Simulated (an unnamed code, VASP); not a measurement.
**In: VASP beside the unnamed code**

```
CELL_PARAMETERS angstrom
3.35336 0.00000 0.00000
-1.67668 2.90409 0.00000
0.00000 0.00000 8.65266
ATOMIC_POSITIONS crystal
In 0.66667 0.33333 0.67966
In 0.66667 0.33333 0.32034
In 0.00000 0.00000 0.00000
```

Alike in both runs: functional PBE; k mesh 18 × 18 × 6; occupations gaussian, width 0.1 eV; no spin polarisation.

The unnamed code relaxed the structure, and its values are those at the end. VASP's run is a single point on that final structure, the one shown.

```csv
,VASP,unnamed code
version,VASP 6.6.1,unnamed code
potentials or method,"VASP PAW PBE potentials, release 64 (In_d)","scalar-relativistic, plane waves, PAW"
plane-wave cutoff (eV),520,420
valence electrons in the cell,39,39
```

```tsv
	VASP	unnamed code	unnamed code less VASP
gap on the k mesh at the Fermi level (eV)	none	none	-
pressure (GPa)	0.0	0.0	+0.03
```

A gap of «none» marks a metal or a gap that the smearing closes.

Run times:

- unnamed code: 26 s of wall time on 1 thread of an Intel Xeon 6975P-C (Granite Rapids), started by `dft run input.yaml --threads 1 --pin off --max-ram 3072MiB --backend cpu --events-out ev --progress --plain --runs-dir out`.

Each run was timed once on a host shared with other jobs, which can slow it. The unnamed code's time covers its whole relaxation, of 2 steps. The unnamed code was a development build.
